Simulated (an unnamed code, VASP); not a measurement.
**Two plane-wave programs on Ag**

```
CELL_PARAMETERS angstrom
0.00000 2.07408 2.07408
2.07408 0.00000 2.07408
2.07408 2.07408 0.00000
ATOMIC_POSITIONS crystal
Ag 0.00000 0.00000 0.00000
```

Alike in both runs: functional PBE; k mesh 32 × 32 × 32; occupations gaussian, width 0.3 eV; no spin polarisation.

The unnamed code relaxed the structure, and its values are those at the end. VASP's run is a single point on that final structure, the one shown.

```csv
,VASP,unnamed code
version,VASP 6.6.1,unnamed code
potentials or method,"VASP PAW PBE potentials, release 64 (Ag)","scalar-relativistic, plane waves, PAW"
plane-wave cutoff (eV),520,420
valence electrons in the cell,11,19
```

```tsv
	VASP	unnamed code	unnamed code less VASP
gap on the k mesh at the Fermi level (eV)	none	none	-
pressure (GPa)	-0.1	0.0	+0.11
```

A gap of «none» marks a metal or a gap that the smearing closes. The functional is the same, so the differences come from potentials, cutoffs and numerics. VASP's potentials hold 11 valence electrons a cell and the unnamed code's 19, so a difference there can come from the potentials and not from the codes.

Time and hardware:

|  | unnamed code | VASP |
| --- | --- | --- |
| wall time | 32 s | not given |
| run on | 8 threads | 1 core |
| processor | AMD EPYC (Zen 3) | AMD EPYC 7R43 (Zen 3) |
| launch command | `dft run input.yaml --threads 8 --pin off --max-ram 16384MiB --backend cpu --events-out ev --progress --plain --runs-dir out` | `mpirun -np 1 vasp_std > vasp.out` |

Each time is that of a single run on a shared host, so it is rough. The unnamed code's time covers its whole relaxation, of 4 steps. The unnamed code was a development build. These times show the scale of the cost.
